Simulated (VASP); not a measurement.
Wanted: the native input for a VASP 6.6.1 run.

| Item | Value |
| --- | --- |
| Task | relaxation of the atoms |
| Functional | PBEsol |
| Potentials or basis | VASP PAW PBE potentials, release 64 (Li_sv) |
| Cutoff | 520 eV |
| k mesh | 13 × 13 × 1 |
| Occupations | methfessel-paxton, width 0.1 eV |
| Spin | no spin polarisation |
| Dipole correction | yes |
| Further INCAR settings | ALGO = Normal; EDIFF = 1e-06; IBRION = 2; EDIFFG = -0.01; NSW = 60 |

The structure of Li lies in POSCAR:

```
Li
1.0
    3.4900000000      0.0000000000      0.0000000000
    1.7450000000      2.4678026660      0.0000000000
    0.0000000000      0.0000000000     30.8068159980
Li
7
Direct
    0.0000000000      0.0000000000      0.2596827923
    0.5000000000      0.0000000000      0.3397885282
    0.0000000000      0.0000000000      0.4198942641
    0.5000000000      0.0000000000      0.5000000000
    0.0000000000      0.0000000000      0.5801057359
    0.5000000000      0.0000000000      0.6602114718
    0.0000000000      0.0000000000      0.7403172077
```

These files were run (other wordings do the same):

INCAR

```
ALGO = Normal
DIPOL = 0.5 0.5 0.500
EDIFF = 1E-6
EDIFFG = -0.01
ENCUT = 520
GGA = PS
IBRION = 2
IDIPOL = 3
ISIF = 2
ISMEAR = 1
KPAR = 2
LASPH = T
LCHARG = F
LDIPOL = T
LREAL = F
LWAVE = F
NELM = 100
NSW = 60
PREC = Accurate
SIGMA = 0.1
```

KPOINTS

```
k-points
0
Gamma
  13 13 1
```

Potentials or basis: VASP PAW PBE potentials, release 64 (Li_sv).

Run with:

```console
$ cat potpaw_PBE.64/Li_sv/POTCAR > POTCAR
$ mpirun -np 2 vasp_std > vasp.out
```

Results of the run:

```yaml
Energy_gained_by_relaxing: 2.3 meV/atom
Ionic_steps: 13
Largest_force_after_relaxing: 0.007 eV/Å
```

Caveat: the highest band is partly filled, so the run has too few bands; the PAW data sets were made with another functional, which shifts forces and pressure a little.

Run time: 19 min on 2 MPI ranks on Intel(R) Xeon(R) Platinum 8488C (Sapphire Rapids), with other jobs on the host, peak memory 0.48 GiB a rank.
